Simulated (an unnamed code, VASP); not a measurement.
**MgS: VASP beside the unnamed code**

File POSCAR:

```
MgS
1.0
    0.0667560700      2.5184650300      2.7068920500
    3.0521833800      0.1936562600      2.5799918600
    3.3922924900      2.7316739500     -0.1464528500
Mg S
1 1
Direct
    0.9960441600      0.0048933100      0.0057007100
    0.7539558400      0.7451066900      0.7442992900
```

The input INCAR.step1:

```
ALGO = Normal
EDIFF = 1E-5
ENCUT = 520
GGA = PE
ISIF = 2
ISMEAR = -1
LASPH = T
LREAL = F
LWAVE = T
NBANDS = 11
NELM = 80
PREC = Accurate
SIGMA = 0.05
```

INCAR.step2

```
AEXX = 0.25
ALGO = Normal
EDIFF = 1E-6
ENCUT = 520
GGA = PE
HFSCREEN = 0.4
ISIF = 2
ISMEAR = -1
ISTART = 1
LASPH = T
LCHARG = T
LELF = T
LHFCALC = T
LREAL = F
LVHAR = T
LWAVE = F
NBANDS = 11
NELM = 80
PREC = Accurate
PRECFOCK = Normal
SIGMA = 0.05
```

The input KPOINTS:

```
k-points
0
Gamma
  5 5 4
```

input

```
crystal:
  lattice:
    - [0.06675607, 2.51846503, 2.70689205]
    - [3.05218338, 0.19365626, 2.57999186]
    - [3.39229249, 2.73167395, -0.14645285]
  atoms:
    - { symbol: Mg, position: [0.99604416, 0.00489331, 0.00570071] }
    - { symbol: S, position: [0.75395584, 0.74510669, 0.74429929] }
hamiltonian:
  xc: { exchange: pbe, correlation: pbe, exx: { coeff: 0.25, omega: 0.4 } }
  pseudopotentials: { kind: paw }
kpoints:
  mp_grid: { grid: [5, 5, 4] }
scf:
  occupations: { method: fermi_dirac, width: 0.05 }
output:
  forces: true
  stress: true
  eigenvalues: true
```

Alike in both runs: task single point; functional PBE-based screened hybrid with a share of 0.25 of exact exchange and HFSCREEN = 0.4; k mesh 5 × 5 × 4; occupations fermi-dirac, width 0.05 eV; no spin polarisation.

|  | VASP | unnamed code |
| --- | --- | --- |
| version | VASP 6.6.1 | unnamed code |
| potentials or method | VASP PAW PBE potentials, release 64 (Mg, S) | unnamed-code PAW |
| plane-wave cutoff (eV) | 520 | 420 |
| valence electrons in the cell | 8 | 16 |

|  | VASP | unnamed code | unnamed code less VASP |
| --- | --- | --- | --- |
| gap on the k mesh at the Fermi level (eV) | 3.38 | 3.39 | +0.016 |
| least direct gap on the mesh (eV) | 3.47 | 3.48 | +0.017 |
| pressure (GPa) | 3.8 | 3.9 | +0.15 |
| traceless stress, the component that is largest in VASP (GPa) | -8.57 | -8.55 | +0.013 |
| rms of the force components (eV/Å) | 1.020 | 1.021 | +0.0010 |

VASP's potentials were made for PBE, not for PBE-based screened hybrid. Atom by atom the forces differ by 0.002 eV/Å (rms over components). VASP's potentials hold 8 valence electrons a cell and the unnamed code's 16, so a difference there can come from the potentials and not from the codes.

The k mesh is coarse, so the values compare programs but aren't converged. Noted on the unnamed code's run: odd divisions of the mesh miss points on the zone boundary, where band edges often lie, so the gap on the mesh can be too wide.

Run times:

- unnamed code: 21 s of wall time on 1 NVIDIA H100 GPU, with 2 threads of an AMD EPYC 7R13 (Zen 3).

Each run was timed once on a host shared with other jobs, which can slow it. A time includes anything else that the run computed. The unnamed code was a development build. These times show the scale of the cost.
